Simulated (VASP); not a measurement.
Runs of VASP 6.6.1 on BAs. The structure is that of space group F-43m (No. 216), or close to it. The cells are those of the table. 

```tsv
cell	smearing	gap on the mesh (eV)	pressure (GPa)
a = 3.434 Å, angles 60.0°, 2 atoms	gaussian 0.02 eV	1.23	-3.1
a = 3.500 Å, angles 60.0°, 2 atoms	gaussian 0.02 eV	(b)	-9.1
a = 3.423 Å, angles 60.0°, 2 atoms	gaussian 0.01 eV	(a)	-2.0
a = 3.295 Å, angles 60.0°, 2 atoms	gaussian 0.02 eV	1.10	16.0
a = 3.401 Å, angles 60.0°, 2 atoms	gaussian 0.02 eV	1.20	0.6
```

Alike in all rows: level PBE; potentials or basis VASP PAW PBE potentials, release 64 (B, As); no spin polarisation; k mesh 10 × 10 × 10; cutoff (eV) 500.

**Question.** Fill in the values left out.

**Answer.** (a) 1.22; (b) 1.28.

Caveats: the cell stands under tension (at least some runs); the cell stands under pressure (at least some runs).

A k mesh can miss the band edges, and the runs leave out spin-orbit coupling on As.

Run times: 5 timed runs behind this (PBE single point; inputs of 2 atoms) took 8.9 to 20 s of wall time each (median 15 s), on one MPI rank of Intel Xeon 8481C. Launch command: `mpirun -np 1 vasp_std > vasp.out`. The hosts were shared, so the times are rough.
